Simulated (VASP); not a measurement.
AcSb, 2 atoms in the cell. Symmetry: Pm-3m, No. 221, cubic system. Conventional cell: a = 4.020 Å, b = 4.020 Å, c = 4.020 Å, α = 90.00°, β = 90.00°, γ = 90.00°. Ac (site symmetry m-3m) has 8 Sb at 3.48 Å and 6 Ac at 4.02 Å within 4.6 Å. Sb (site symmetry m-3m) has 8 Ac at 3.48 Å and 6 Sb at 4.02 Å within 4.6 Å. 

```yaml
Program: VASP 6.6.1
Task: single point
Functional: PBEsol
Potentials_or_basis: VASP PAW PBE potentials, release 64 (Ac, Sb)
Cutoff: 520 eV
k_mesh: 8 × 8 × 8
Occupations: gaussian, width 0.05 eV
Spin: no spin polarisation
Dipole_correction: no
Further_INCAR_settings: ALGO = Normal; EDIFF = 1e-07; NBANDS = 15
```

Potentials or basis: VASP PAW PBE potentials, release 64 (Ac, Sb).

Run with:

```console
$ cat potpaw_PBE.64/Ac/POTCAR potpaw_PBE.64/Sb/POTCAR > POTCAR
$ mpirun -np 1 vasp_std > vasp.out
```

Hardware: 1 thread of Intel(R) Xeon(R) Platinum 8175M CPU @ 2.50GHz (Skylake/Cascade Lake) (shared host).

Task: Estimate the wall time of this run.

Result: It took 87 s on 1 thread of Intel(R) Xeon(R) Platinum 8175M CPU @ 2.50GHz (Skylake/Cascade Lake), on a shared host, peak memory 0.2 GiB. Counts: scf iterations 14, k points 35.
